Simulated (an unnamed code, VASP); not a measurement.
## NaRh: VASP beside the unnamed code

```
CELL_PARAMETERS angstrom
5.01034 0.00000 0.00000
0.00000 1.38119 2.39337
0.00000 -1.38119 2.39337
ATOMIC_POSITIONS crystal
Na 0.50000 0.41585 0.41585
Rh 0.00000 0.08459 0.08459
```

Change from the starting cell: the structure that the rattled cell fell into.

Alike in both runs: functional PBE; k mesh 12 × 22 × 22; occupations gaussian, width 0.1 eV; no spin polarisation.

The unnamed code relaxed the structure, and its values are those at the end. VASP's run is a single point on that final structure, the one shown.

|  | VASP | unnamed code |
| --- | --- | --- |
| version | VASP 6.6.1 | unnamed code |
| potentials or method | VASP PAW PBE potentials, release 64 (Na_pv, Rh_pv), cutoff 520 eV | scalar-relativistic, plane waves, PAW |
| valence electrons in the cell | 22 | 26 |

VASP gave:

```
gap on the k mesh at the Fermi level (eV) : none
pressure (GPa)                            : 0.2
```

Question: Estimate the unnamed code's values.

Answer: gap on the k mesh at the Fermi level (eV): none; pressure (GPa): 0.0.

A gap of «none» marks a metal or a gap that the smearing closes. VASP's potentials hold 22 valence electrons a cell and the unnamed code's 26, so a difference there can come from the potentials and not from the codes.

How long it took:

- unnamed code: 170 s of wall time on 1 thread of an Arm Neoverse V2, started by `dft run input.yaml --threads 1 --pin off --max-ram 2048MiB --backend cpu --events-out ev --progress --plain --runs-dir out`.

Each time is that of a single run on a shared host, so it is rough. The unnamed code's time covers its whole relaxation, of 4 steps. The unnamed code was a development build.
